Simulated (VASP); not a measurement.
# Mo6C in VASP: a series of runs

Runs on Mo6C. Level: PBE. Tasks: single point.

Program: VASP 6.6.1. These are calculated values, not measurements. Logs are shortened: lines on timing, memory, paths and dates and some standing lists are left out, and cuts for length are marked.

**1. The cell of the first run**

The cell holds a slab with vacuum, 7 atoms: a = 4.470 Å, b = 4.470 Å, c = 19.760 Å, α = 90.00°, β = 90.00°, γ = 120.00°.

**2. Single point, PBE**

The input, INCAR:

```
SYSTEM = Mo6C
PREC = Accurate
ENCUT = 520
EDIFF = 1E-6
ISMEAR = 0
SIGMA = 0.1
LREAL = .False.
LASPH = .True.
NELM = 60
ALGO = Normal
ISIF = 2
LWAVE = .False.
LCHARG = .True.
LDIPOL = .True.
IDIPOL = 3
DIPOL = 0.5 0.5 0.335
GGA = PE
LELF = .True.
LVHAR = .True.
LVACPOTAV = .True.
NBANDS = 53
```

The input, KPOINTS:

```
regular mesh
0
Gamma
  6 6 1
  0 0 0
```

The input, POSCAR:

```
Mo6C
1.0
    4.4695765307      0.0000000000      0.0000000000
   -2.2347882654      3.8707668198      0.0000000000
    0.0000000000      0.0000000000     19.7595667350
Mo C
6 1
Direct
    0.6666666667      0.3333333333      0.2024335884
    0.3333333333      0.6666666667      0.2486060831
    0.0000000000      0.0000000000      0.2947785777
    0.6666666667      0.3333333333      0.3368821116
    0.3333333333      0.6666666667      0.3779725564
    0.0000000000      0.0000000000      0.4180034333
    0.2222222222      0.6666666667      0.4679768896
```

Potentials or basis: VASP PAW PBE potentials, release 64 (Mo_sv, C).

Run with:

```
cat potpaw_PBE.64/Mo_sv/POTCAR potpaw_PBE.64/C/POTCAR > POTCAR
mpirun -np 1 vasp_std > vasp.out
```

OUTCAR:

```text
SYSTEM = Mo6C
   PREC = Accurate
   ENCUT = 520
   EDIFF = 1E-6
   ISMEAR = 0
   LREAL = .False.
   LASPH = .True.
   NELM = 60
   ISIF = 2
   GGA = PE

 ion  position               nearest neighbor table
   1  0.667  0.333  0.202-   4 2.66   2 2.74   2 2.74   2 2.74   3 3.16   3 3.16   3 3.16
   2  0.333  0.667  0.249-   5 2.56   3 2.74   3 2.74   3 2.74   1 2.74   1 2.74   1 2.74   4 3.11
                             4 3.11   4 3.11
   3  0.000  0.000  0.295-   6 2.43   4 2.71   4 2.71   4 2.71   2 2.74   2 2.74   2 2.74   5 3.06
                             5 3.06   5 3.06   1 3.16   1 3.16   1 3.16
   4  0.667  0.333  0.337-   1 2.66   5 2.71   5 2.71   5 2.71   3 2.71   3 2.71   3 2.71   6 3.04
                             6 3.04   6 3.04   2 3.11   2 3.11   2 3.11
   5  0.333  0.667  0.378-   7 1.85   2 2.56   6 2.70   6 2.70   6 2.70   4 2.71   4 2.71   4 2.71
                             3 3.06   3 3.06   3 3.06
   6  0.000  0.000  0.418-   7 2.38   3 2.43   5 2.70   5 2.70   5 2.70   4 3.04   4 3.04   4 3.04

   7  0.222  0.667  0.468-   5 1.85   6 2.38

  LATTYP: Found a hexagonal cell.
 ALAT       =     4.4695765307
 C/A-ratio  =     4.4209035463

  Lattice vectors:

 A1 = (   4.4695765307,   0.0000000000,   0.0000000000)
 A2 = (  -2.2347882654,   3.8707668198,   0.0000000000)
 A3 = (   0.0000000000,   0.0000000000,  19.7595667350)

Analysis of symmetry for initial positions (statically):
=====================================================================
 Subroutine PRICEL returns:
 Original cell was already a primitive cell.

 Routine SETGRP: Setting up the symmetry group for a
 hexagonal supercell.

 Subroutine GETGRP returns: Found  1 space group operations
 (whereof  1 operations were pure point group operations)
 out of a pool of 24 trial point group operations.

The static configuration has the point symmetry C_1 .

Analysis of symmetry for dynamics (positions and initial velocities):
=====================================================================
 Subroutine PRICEL returns:
 Original cell was already a primitive cell.

 Routine SETGRP: Setting up the symmetry group for a
 hexagonal supercell.

 Subroutine GETGRP returns: Found  1 space group operations
 (whereof  1 operations were pure point group operations)
 out of a pool of 24 trial point group operations.

The dynamic configuration has the point symmetry C_1 .

 Subroutine INISYM returns: Found  1 space group operations
 (whereof  1 operations are pure point group operations),
 and found     1 'primitive' translations

----------------------------------------------------------------------------------------

                                     Primitive cell

  volume of cell :     341.8541

  direct lattice vectors                    reciprocal lattice vectors
     4.469576531  0.000000000  0.000000000     0.223734842  0.129173371  0.000000000
    -2.234788265  3.870766820  0.000000000     0.000000000  0.258346743  0.000000000
     0.000000000  0.000000000 19.759566735     0.000000000  0.000000000  0.050608397

  length of vectors
     4.469576531  4.469576531 19.759566735     0.258346743  0.258346743  0.050608397

  position of ions in fractional coordinates (direct lattice)
     0.666666667  0.333333333  0.202433588
     0.333333333  0.666666667  0.248606083
     0.000000000  0.000000000  0.294778578
     0.666666667  0.333333333  0.336882112
     0.333333333  0.666666667  0.377972556
     0.000000000  0.000000000  0.418003433
     0.222222222  0.666666667  0.467976890

  ion indices of the primitive-cell ions
   primitive index   ion index
                 1           1
                 2           2
                 3           3
                 4           4
                 5           5
                 6           6
                 7           7

----------------------------------------------------------------------------------------

 KPOINTS: regular mesh

Automatic generation of k-mesh.
 Grid dimensions read from file:
 generate k-points for:    6    6    1

 Generating k-lattice:

  Cartesian coordinates                     Fractional coordinates (reciprocal lattice)
     0.037289140  0.021528895  0.000000000     0.166666667  0.000000000  0.000000000
     0.000000000  0.043057790  0.000000000     0.000000000  0.166666667  0.000000000
     0.000000000  0.000000000  0.050608397     0.000000000  0.000000000  1.000000000

  Length of vectors
     0.043057790  0.043057790  0.050608397

  Shift w.r.t. Gamma in fractional coordinates (k-lattice)
     0.000000000  0.000000000  0.000000000

 Subroutine IBZKPT returns following result:
 ===========================================

 Found     20 irreducible k-points:

 Following reciprocal coordinates:
            Coordinates               Weight
  0.000000  0.000000  0.000000      1.000000
  0.166667 -0.000000  0.000000      2.000000
  0.000000  0.166667  0.000000      2.000000
 -0.166667  0.166667  0.000000      2.000000
  0.333333  0.000000  0.000000      2.000000
  0.000000  0.333333  0.000000      2.000000
[... 12 lines left out ...]
  0.500000 -0.166667  0.000000      2.000000
  0.333333  0.333333  0.000000      2.000000
   k-points           NKPTS =     20   k-points in BZ     NKDIM =     20   number of bands    NBANDS=     53
   number of dos      NEDOS =    301   number of ions     NIONS =      7
   total plane-waves  NPLWV = 194400
   dimension x,y,z NGX =    36 NGY =   36 NGZ =  150
   dimension x,y,z NGXF=    72 NGYF=   72 NGZF=  300
   ions per type =               6   1
   NGX,Y,Z   is equivalent  to a cutoff of  13.39, 13.39, 12.62 a.u.
   NGXF,Y,Z  is equivalent  to a cutoff of  26.78, 26.78, 25.24 a.u.
 SYSTEM =  Mo6C
   PREC   = accura    normal or accurate (medium, high low for compatibility)
   ISTART =      0    job   : 0-new  1-cont  2-samecut
   ICHARG =      2    charge: 1-file 2-atom 10-const
   ISPIN  =      1    spin polarized calculation?
   LNONCOLLINEAR =      F non collinear calculations
   LSORBIT =      F    spin-orbit coupling
   LASPH  =      T    aspherical Exc in radial PAW
   ENCUT  =  520.0 eV  38.22 Ry    6.18 a.u.   8.31  8.31 36.74*2*pi/ulx,y,z
   NELM   =     60;   NELMIN=  2; NELMDL= -5     # of ELM steps
   EDIFF  = 0.1E-05   stopping-criterion for ELM
   LREAL  =      F    real-space projection
   EDIFFG = 0.1E-04   stopping-criterion for IOM
   NSW    =      0    number of steps for IOM
   IBRION =     -1    ionic relax: 0-MD 1-quasi-New 2-CG
   NFREE  =      0    steps in history (QN), initial steepest desc. (CG)
   ISIF   =      2    stress and relaxation
   ISYM   =      2    0-nonsym 1-usesym 2-fastsym
   POTIM  = 0.5000    time-step for ionic-motion
   TEBEG  =    0.0;   TEEND  =   0.0 temperature during run
   PSTRESS=    0.0 pullay stress
   NELECT =      88.0000    total number of electrons
   NUPDOWN=      -1.0000    fix difference up-down
   EMIN   =  10.00;   EMAX   =-10.00  energy-range for DOS
   EFERMI =   0.00;   METHOD = LEGACY
   ISMEAR =     0;   SIGMA  =   0.10  broadening in eV -4-tet -1-fermi 0-gaus
   EFERMI_NEDOS =   21; number of points for ismear=-14 and -15
   IALGO  =     38    algorithm
   IMIX   =      4    mixing-type and parameters
     AMIX     =   0.40;   BMIX     =  1.00
     AMIX_MAG =   1.60;   BMIX_MAG =  1.00
  volume/ion in A,a.u.               =      48.84       329.56
  Fermi-wavevector in a.u.,A,eV,Ry     =   1.041411  1.967981 14.756017  1.084537
  Thomas-Fermi vector in A             =   2.176030
   LORBIT       =      0    0 simple, 1 ext, 2 COOP (PROOUT), +10 PAW based schemes
   GGA     = PE    functional components
   LHFCALC =     F    Hartree Fock is set to
   AEXX    =    0.0000 exact exchange contribution
   IVDW    =     0    specifies the selected vdW correction
   LEPSILON=     F    determine dielectric tensor
   LRPA    =     F    only Hartree local field effects (RPA)
 non-spin polarized calculation
 Gauss-broadening in eV      SIGMA  =   0.10
  energy-cutoff  :      520.00
  volume of cell :      341.85
 maximum number of plane-waves:      9223
 NGX is ok and might be reduce to    36

 dipolmoment           0.000000      0.000000     -0.567037 electrons x Angstroem

 number of electron      88.0000007 magnetization

 dipolmoment           0.000000      0.000000      0.192152 electrons x Angstroem

 Free energy of the ion-electron system (eV)
  ---------------------------------------------------
  ext. energy  EPLUGINS =         0.00000000
  ---------------------------------------------------
  free energy    TOTEN  =       -65.78379413 eV

  energy without entropy =      -65.74029953  energy(sigma->0) =      -65.76204683

 E-fermi :   0.2306     XC(G=0):  -5.0347

 val. band max:        0.2198569163   @ k =  -0.3333   0.1667   0.0000
 cond. band min:       0.2456349259   @ k =   0.3333   0.3333   0.0000
 fundamental gap:      0.0257780096
 Fermi energy:         0.2305985691

 k-point     1 :       0.0000    0.0000    0.0000
  band No.  band energies     occupation
      1     -60.8716      2.00000
      2     -60.6769      2.00000
      3     -60.5713      2.00000
      4     -60.5355      2.00000
      5     -60.4152      2.00000
      6     -60.2874      2.00000
[... 45 lines left out ...]
     52       2.3208      0.00000
     53       2.3410      0.00000

 k-point     2 :       0.1667   -0.0000    0.0000
  band No.  band energies     occupation
      1     -60.8567      2.00000
      2     -60.6721      2.00000
      3     -60.5742      2.00000
      4     -60.5324      2.00000
      5     -60.4261      2.00000
      6     -60.2976      2.00000
[... 45 lines left out ...]
     52       2.1719      0.00000
     53       2.3226      0.00000
[... 950 lines left out ...]
     52       1.9530      0.00000
     53       2.2474      0.00000

 k-point    20 :       0.3333    0.3333    0.0000
  band No.  band energies     occupation
      1     -60.8008      2.00000
      2     -60.6385      2.00000
      3     -60.5983      2.00000
      4     -60.4955      2.00000
      5     -60.4918      2.00000
      6     -60.3379      2.00000
[... 45 lines left out ...]
     52       1.6231      0.00000
     53       2.5060      0.00000

------------------------ aborting loop because EDIFF is reached ----------------------------------------

  FORCE on cell =-STRESS in cart. coord.  units (eV):
  Direction    XX          YY          ZZ          XY          YZ          ZX
  --------------------------------------------------------------------------------------
  -------------------------------------------------------------------------------------
  Total       -3.6067083     -4.7041552      2.4414236      0.2278212      0.6216996     -2.5832082
  in kB      -16.9036620    -22.0470971     11.4422891      1.0677361      2.9137370    -12.1067948
  external PRESSURE =      -9.1694900 kB  Pullay stress =       0.0000000 kB

 VOLUME and BASIS-vectors are now :
 -----------------------------------------------------------------------------
  energy-cutoff  :      520.00
  volume of cell :      341.85
      direct lattice vectors                 reciprocal lattice vectors
     4.469576531  0.000000000  0.000000000     0.223734842  0.129173371  0.000000000
    -2.234788265  3.870766820  0.000000000     0.000000000  0.258346743  0.000000000
     0.000000000  0.000000000 19.759566735     0.000000000  0.000000000  0.050608397

 POSITION                                       TOTAL-FORCE (eV/Angst)
 -----------------------------------------------------------------------------------
      2.23479      1.29026      4.00000         0.097569      0.074046      2.169221
     -0.00000      2.58051      4.91235        -0.135521     -0.008425     -1.929021
      0.00000      0.00000      5.82470         0.336272     -0.114194     -1.316155
      2.23479      1.29026      6.65664        -0.349613     -0.132892     -1.362038
     -0.00000      2.58051      7.46857         0.988933     -0.136705      0.220790
      0.00000      0.00000      8.25957         0.663114      0.004509      2.177030
     -0.49662      2.58051      9.24702        -1.600753      0.313662      0.040173
 -----------------------------------------------------------------------------------
    total drift:                               -0.000005      0.000003     -0.000027

  FREE ENERGIE OF THE ION-ELECTRON SYSTEM (eV)
  ---------------------------------------------------
  free  energy   TOTEN  =       -65.7837941275 eV

  energy  without entropy=      -65.7402995311  energy(sigma->0) =      -65.76204683

 vacuum level on the upper side and lower side of the slab         6.030         4.020
```

Wall time 12 min (1 thread of AMD EPYC 9R14 (Zen 4), shared host); peak memory 0.57 GiB.

Results:

```
Free energy            : -65.7838 eV
Largest force          : 2.276 eV/Å
Band gap on the k mesh : zero (bands 44 and 45 overlap by 0.17 eV)
```

Forces on the atoms (eV/Å):
```
Mo   0.098  0.074  2.169
Mo  -0.136 -0.008 -1.929
Mo   0.336 -0.114 -1.316
Mo  -0.350 -0.133 -1.362
Mo   0.989 -0.137  0.221
Mo   0.663  0.005  2.177
C   -1.601  0.314  0.040
```

[end of part 1 of 2]

The gap in the log of VASP goes by the Fermi energy; the results here count the filled bands.